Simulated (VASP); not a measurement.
# KCl (Pm-3m) in VASP: a series of runs

The runs below take KCl through single point, relaxation of cell and atoms, with PBEsol.

All numbers are computed with VASP 6.6.1; they aren't measurements. Logs are shortened: lines on timing, memory, paths and dates and some standing lists are left out, and cuts for length are marked.

## (1) The cell of the first run

It takes space group Pm-3m (No. 221, cubic). Conventional cell: a = 3.149 Å, b = 3.149 Å, c = 3.149 Å, α = 90.00°, β = 90.00°, γ = 90.00°. K (site symmetry m-3m) has 8 Cl at 2.73 Å and 6 K at 3.15 Å within 3.6 Å. Within 3.6 Å of Cl (site symmetry m-3m) lie 8 K at 2.73 Å and 6 Cl at 3.15 Å.

## (2) Single point, PBEsol

Input file INCAR:

```
SYSTEM = KCl
PREC = Accurate ; ENCUT = 500
EDIFF = 1E-6 ; ISMEAR = 0
SIGMA = 0.02 ; LREAL = .FALSE.
LASPH = .TRUE. ; NELM = 120
ALGO = Normal ; ISIF = 2
LWAVE = .FALSE. ; LCHARG = .FALSE.
GGA = PS ; NBANDS = 15
GGA_COMPAT = .FALSE.
```

Input file KPOINTS:

```
Automatic mesh
0
G
  8 8 8
  0 0 0
```

Input file POSCAR:

```
KCl
1.0
    3.1489805235      0.0000000000      0.0000000000
    0.0000000000      3.1489805235      0.0000000000
    0.0000000000      0.0000000000      3.1489805235
K Cl
1 1
Direct
    0.0000000000      0.0000000000      0.0000000000
    0.5000000000      0.5000000000      0.5000000000
```

Potentials or basis: VASP PAW PBE potentials, release 64 (K_sv, Cl).

The run is started by

```sh
$ cat potpaw_PBE.64/K_sv/POTCAR potpaw_PBE.64/Cl/POTCAR > POTCAR
$ mpirun -np 1 vasp_std > vasp.out
```

OUTCAR:

```text
SYSTEM = KCl
   PREC = Accurate
   ENCUT = 500
   EDIFF = 1E-6
   ISMEAR = 0
   LREAL = .FALSE.
   LASPH = .TRUE.
   NELM = 120
   ISIF = 2
   GGA = PS

 ion  position               nearest neighbor table
   1  0.000  0.000  0.000-   2 2.73   2 2.73   2 2.73   2 2.73   2 2.73   2 2.73   2 2.73   2 2.73

   2  0.500  0.500  0.500-   1 2.73   1 2.73   1 2.73   1 2.73   1 2.73   1 2.73   1 2.73   1 2.73

  LATTYP: Found a simple cubic cell.
 ALAT       =     3.1489805235

  Lattice vectors:

 A1 = (   3.1489805235,   0.0000000000,   0.0000000000)
 A2 = (   0.0000000000,   3.1489805235,   0.0000000000)
 A3 = (   0.0000000000,   0.0000000000,   3.1489805235)

Analysis of symmetry for initial positions (statically):
=====================================================================
 Subroutine PRICEL returns:
 Original cell was already a primitive cell.

 Routine SETGRP: Setting up the symmetry group for a
 simple cubic supercell.

 Subroutine GETGRP returns: Found 48 space group operations
 (whereof 48 operations were pure point group operations)
 out of a pool of 48 trial point group operations.

The static configuration has the point symmetry O_h .

Analysis of symmetry for dynamics (positions and initial velocities):
=====================================================================
 Subroutine PRICEL returns:
 Original cell was already a primitive cell.

 Routine SETGRP: Setting up the symmetry group for a
 simple cubic supercell.

 Subroutine GETGRP returns: Found 48 space group operations
 (whereof 48 operations were pure point group operations)
 out of a pool of 48 trial point group operations.

The dynamic configuration has the point symmetry O_h .

 Subroutine INISYM returns: Found 48 space group operations
 (whereof 48 operations are pure point group operations),
 and found     1 'primitive' translations

----------------------------------------------------------------------------------------

                                     Primitive cell

  volume of cell :      31.2255

  direct lattice vectors                    reciprocal lattice vectors
     3.148980524  0.000000000  0.000000000     0.317563095  0.000000000  0.000000000
     0.000000000  3.148980524  0.000000000     0.000000000  0.317563095  0.000000000
     0.000000000  0.000000000  3.148980524     0.000000000  0.000000000  0.317563095

  length of vectors
     3.148980524  3.148980524  3.148980524     0.317563095  0.317563095  0.317563095

  position of ions in fractional coordinates (direct lattice)
     0.000000000  0.000000000  0.000000000
     0.500000000  0.500000000  0.500000000

  ion indices of the primitive-cell ions
   primitive index   ion index
[... 82 lines left out ...]
   POTIM  = 0.5000    time-step for ionic-motion
   TEBEG  =    0.0;   TEEND  =   0.0 temperature during run
   PSTRESS=    0.0 pullay stress
   NELECT =      16.0000    total number of electrons
   NUPDOWN=      -1.0000    fix difference up-down
   EMIN   =  10.00;   EMAX   =-10.00  energy-range for DOS
   EFERMI =   0.00;   METHOD = LEGACY
   ISMEAR =     0;   SIGMA  =   0.02  broadening in eV -4-tet -1-fermi 0-gaus
   EFERMI_NEDOS =   21; number of points for ismear=-14 and -15
   IALGO  =     38    algorithm
   IMIX   =      4    mixing-type and parameters
     AMIX     =   0.40;   BMIX     =  1.00
     AMIX_MAG =   1.60;   BMIX_MAG =  1.00
  volume/ion in A,a.u.               =      15.61       105.36
  Fermi-wavevector in a.u.,A,eV,Ry     =   1.310021  2.475580 23.349699  1.716154
  Thomas-Fermi vector in A             =   2.440580
   LORBIT       =      0    0 simple, 1 ext, 2 COOP (PROOUT), +10 PAW based schemes
   GGA     = PS    functional components
   LHFCALC =     F    Hartree Fock is set to
   AEXX    =    0.0000 exact exchange contribution
   IVDW    =     0    specifies the selected vdW correction
   LEPSILON=     F    determine dielectric tensor
   LRPA    =     F    only Hartree local field effects (RPA)
 non-spin polarized calculation
 Gauss-broadening in eV      SIGMA  =   0.02
  energy-cutoff  :      500.00
  volume of cell :       31.23
 maximum number of plane-waves:       840
 NGX is ok and might be reduce to    24

 number of electron      15.9999993 magnetization

 Free energy of the ion-electron system (eV)
  ---------------------------------------------------
  ext. energy  EPLUGINS =         0.00000000
  ---------------------------------------------------
  free energy    TOTEN  =        -5.28788221 eV

  energy without entropy =       -5.28788221  energy(sigma->0) =       -5.28788221

 E-fermi :   3.6412     XC(G=0): -11.2035

 val. band max:        3.4668357579   @ k =   0.5000   0.5000   0.0000
 cond. band min:       8.2765107112   @ k =   0.0000   0.0000   0.0000
 fundamental gap:      4.8096749533
 Fermi energy:         3.6412105634

 k-point     1 :       0.0000    0.0000    0.0000
  band No.  band energies     occupation
      1     -24.3062      2.00000
      2     -10.7871      2.00000
      3      -7.4066      2.00000
      4      -7.4066      2.00000
      5      -7.4066      2.00000
      6       3.2949      2.00000
      7       3.2949      2.00000
      8       3.2949      2.00000
      9       8.2765      0.00000
     10       8.2765      0.00000
     11      12.1710      0.00000
     12      15.1818      0.00000
     13      15.1818      0.00000
     14      15.1818      0.00000
[... 401 lines left out ...]
      2     -10.3846      2.00000
      3      -8.4751      2.00000
      4      -8.1633      2.00000
      5      -7.2156      2.00000
      6       1.0111      2.00000
      7       1.2839      2.00000
      8       2.7829      2.00000
      9      10.1396      0.00000
     10      11.9109      0.00000
     11      12.4939      0.00000
     12      13.0322      0.00000
     13      16.9169      0.00000
     14      18.8621      0.00000
     15      19.2241      0.00000

 [... further k-points ...]
[... 5 lines left out ...]
  --------------------------------------------------------------------------------------
  -------------------------------------------------------------------------------------
  Total        7.8951894      7.8951894      7.8951894     -0.0000000     -0.0000000      0.0000000
  in kB      405.1009015    405.1009015    405.1009015     -0.0000000     -0.0000000      0.0000000
  external PRESSURE =     405.1009015 kB  Pullay stress =       0.0000000 kB

 VOLUME and BASIS-vectors are now :
 -----------------------------------------------------------------------------
  energy-cutoff  :      500.00
  volume of cell :       31.23
      direct lattice vectors                 reciprocal lattice vectors
     3.148980524  0.000000000  0.000000000     0.317563095  0.000000000  0.000000000
     0.000000000  3.148980524  0.000000000     0.000000000  0.317563095  0.000000000
     0.000000000  0.000000000  3.148980524     0.000000000  0.000000000  0.317563095

 POSITION                                       TOTAL-FORCE (eV/Angst)
 -----------------------------------------------------------------------------------
      0.00000      0.00000      0.00000         0.000000      0.000000      0.000000
      1.57449      1.57449      1.57449         0.000000      0.000000      0.000000
 -----------------------------------------------------------------------------------
    total drift:                                0.000000      0.000000     -0.000000

  FREE ENERGIE OF THE ION-ELECTRON SYSTEM (eV)
  ---------------------------------------------------
  free  energy   TOTEN  =        -5.2878822139 eV

  energy  without entropy=       -5.2878822139  energy(sigma->0) =       -5.28788221
```

Run time: 12 s. Hardware: 1 thread of AMD EPYC 7R13 (Zen 3), shared host; peak memory 0.11 GiB.

What came out:

- Free energy: -5.2879 eV
- Pressure: 40.5 GPa
- Band gap on the k mesh: 4.81 eV (least direct gap 4.98 eV)

Caveat: the cell stands under pressure; the PAW data sets were made with another functional, which shifts forces and pressure a little.

## (3) Relaxation of cell and atoms, PBEsol, target pressure 39.6 GPa, at which the enthalpy is minimised

Input file INCAR:

```
ALGO = Normal
EDIFF = 1E-7
EDIFFG = -0.05
ENCUT = 500
GGA = PS
GGA_COMPAT = F
IBRION = 2
ISIF = 3
ISMEAR = 0
LASPH = T
LCHARG = F
LREAL = F
LWAVE = F
NELM = 120
NELMIN = 4
NSW = 80
PREC = Accurate
PSTRESS = 396.0
SIGMA = 0.1
```

Input file KPOINTS:

```
k-points
0
Gamma
  6 6 6
```

Input file POSCAR:

```
KCl
1.0
    3.1491566706      0.0000000000      0.0000000000
    0.0000000000      3.1491566706      0.0000000000
    0.0000000000      0.0000000000      3.1491566706
K Cl
1 1
Direct
    0.0000000000      0.0000000000      0.0000000000
    0.5000000000      0.5000000000      0.5000000000
```

Potentials or basis: VASP PAW PBE potentials, release 64 (K_sv, Cl).

The run is started by

```sh
$ cat potpaw_PBE.64/K_sv/POTCAR potpaw_PBE.64/Cl/POTCAR > POTCAR
$ mpirun -np 1 vasp_std > vasp.out
```

OUTCAR:

```text
EDIFF = 1E-7
   EDIFFG = -0.05
   ENCUT = 500
   GGA = PS
   IBRION = 2
   ISIF = 3
   ISMEAR = 0
   LASPH = T
   LREAL = F
   NELM = 120
   NELMIN = 4
   NSW = 80
   PREC = Accurate
   PSTRESS = 396.0

 ion  position               nearest neighbor table
   1  0.000  0.000  0.000-   2 2.73   2 2.73   2 2.73   2 2.73   2 2.73   2 2.73   2 2.73   2 2.73

   2  0.500  0.500  0.500-   1 2.73   1 2.73   1 2.73   1 2.73   1 2.73   1 2.73   1 2.73   1 2.73

  LATTYP: Found a simple cubic cell.
 ALAT       =     3.1491566706

  Lattice vectors:

 A1 = (   3.1491566706,   0.0000000000,   0.0000000000)
 A2 = (   0.0000000000,   3.1491566706,   0.0000000000)
 A3 = (   0.0000000000,   0.0000000000,   3.1491566706)

Analysis of symmetry for initial positions (statically):
=====================================================================
 Subroutine PRICEL returns:
 Original cell was already a primitive cell.

 Routine SETGRP: Setting up the symmetry group for a
 simple cubic supercell.

 Subroutine GETGRP returns: Found 48 space group operations
 (whereof 48 operations were pure point group operations)
 out of a pool of 48 trial point group operations.

The static configuration has the point symmetry O_h .
[... 149 lines left out ...]

 number of electron      15.9999993 magnetization

 Free energy of the ion-electron system (eV)
  ---------------------------------------------------
  ext. energy  EPLUGINS =         0.00000000
  ---------------------------------------------------
  free energy    TOTEN  =        -5.28850558 eV

  energy without entropy =       -5.28850558  energy(sigma->0) =       -5.28850558

------------------------ aborting loop because EDIFF is reached ----------------------------------------

  FORCE on cell =-STRESS in cart. coord.  units (eV):
  Direction    XX          YY          ZZ          XY          YZ          ZX
  --------------------------------------------------------------------------------------
  -------------------------------------------------------------------------------------
  Total        7.8932788      7.8932788      7.8932788      0.0000000      0.0000000      0.0000000
  in kB      404.9349135    404.9349135    404.9349135      0.0000000      0.0000000      0.0000000
  external PRESSURE =       8.9349135 kB  Pullay stress =     396.0000000 kB
[... 63 lines left out ...]
--------------------------------------- Ionic step        3  -------------------------------------------

 number of electron      15.9999992 magnetization

 Free energy of the ion-electron system (eV)
  ---------------------------------------------------
  ext. energy  EPLUGINS =         0.00000000
  ---------------------------------------------------
  free energy    TOTEN  =        -5.32866165 eV

  energy without entropy =       -5.32866165  energy(sigma->0) =       -5.32866165

 E-fermi :   3.8871     XC(G=0): -11.1750

 val. band max:        3.4134851477   @ k =   0.5000   0.5000   0.0000
 cond. band min:       8.2481501445   @ k =   0.0000   0.0000   0.0000
 fundamental gap:      4.8346649968
 Fermi energy:         3.8870546143

 k-point     1 :       0.0000    0.0000    0.0000
  band No.  band energies     occupation
      1     -24.3500      2.00000
      2     -10.8210      2.00000
      3      -7.4576      2.00000
      4      -7.4576      2.00000
      5      -7.4576      2.00000
      6       3.2382      2.00000
      7       3.2382      2.00000
      8       3.2382      2.00000
      9       8.2482      0.00000
     10       8.2482      0.00000
     11      12.0598      0.00000
     12      15.1228      0.00000
[... 316 lines left out ...]
  energy  without entropy=       -5.3286616511  energy(sigma->0) =       -5.32866165

  enthalpy is  TOTEN    =         2.4301619606 eV   P V=        7.7588236116

 reached required accuracy - stopping structural energy minimisation
```

Run time: 16 s. Hardware: 1 thread of AMD EPYC 7R13 (Zen 3), shared host; peak memory 0.11 GiB.

What came out:

- Free energy: -5.3287 eV
- Relaxed volume: 15.70 Å³/atom
- Relaxed cell: a = 3.155 Å, b = 3.155 Å, c = 3.155 Å, α = 90.00°, β = 90.00°, γ = 90.00°
- Space group after relaxing (to 0.1 Å): Pm-3m (No. 221)
- Energy change on relaxing (the run minimises the enthalpy): -20.1 meV/atom
- Ionic steps: 3
- Pressure after relaxing: 39.6 GPa
- Band gap on the k mesh: 4.83 eV (least direct gap 5.01 eV)

Step by step:
```tsv
step	energy change (eV)	largest force (eV/Å)	pressure (GPa)	volume (Å³)
1	0.0000	0.0000	40.49	31.23
2	-0.0972	0.0000	38.33	31.63
3	-0.0402	0.0000	39.60	31.39
```

Final structure:
```yaml
crystal:
  lattice:
    - [3.15455, 0.00000, 0.00000]
    - [0.00000, 3.15455, 0.00000]
    - [0.00000, 0.00000, 3.15455]
  atoms:
    - { symbol: K, position: [0.00000, 0.00000, 0.00000] }
    - { symbol: Cl, position: [0.50000, 0.50000, 0.50000] }
```

Caveat: the cell is relaxed towards a set pressure, so the run minimises the enthalpy, not the energy; the PAW data sets were made with another functional, which shifts forces and pressure a little. Zero-point motion and thermal expansion aren't in these numbers.

(Part 1 of 2 ends here.)
